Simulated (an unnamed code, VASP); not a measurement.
# One calculation of Sr, two programs

```
Sr
1.0
     4.19035    0.00000    0.00000
    -2.09518    3.62895    0.00000
     0.00000    0.00000    6.82364
Sr
2
Direct
  0.33333 0.66667 0.25000
  0.66667 0.33333 0.75000
```

Alike in both runs: functional PBEsol; k mesh 6 × 6 × 4; occupations gaussian, width 0.1 eV; no spin polarisation.

The unnamed code relaxed the structure, and its values are those at the end. VASP's run is a single point on that final structure, the one shown.

```csv
,VASP,unnamed code
version,VASP 6.6.1,unnamed code
potentials or method,"VASP PAW PBE potentials, release 64 (Sr_sv)","scalar-relativistic, plane waves, PAW"
plane-wave cutoff (eV),520,420
valence electrons in the cell,20,20
```

|  | VASP | unnamed code | unnamed code less VASP |
| --- | --- | --- | --- |
| gap on the k mesh at the Fermi level (eV) | none | none | - |
| pressure (GPa) | 0.1 | 0.1 | -0.01 |

VASP's potentials were made for PBE, not for PBEsol. A gap of «none» marks a metal or a gap that the smearing closes.

Run times:

|  | unnamed code | VASP |
| --- | --- | --- |
| wall time | 8.3 s | not given |
| run on | 1 thread | 1 core |
| processor | Intel Xeon Platinum 8488C (Sapphire Rapids) | Intel Xeon 6975P-C (Granite Rapids) |
| launch command | `dft run input.yaml --threads 1 --pin off --max-ram 2560MiB --backend cpu --events-out ev --progress --plain --runs-dir out` | `mpirun -np 1 vasp_std > vasp.out` |

Each time is that of a single run on a shared host, so it is rough. The unnamed code's time covers its whole relaxation, of 10 steps. The unnamed code was a development build.
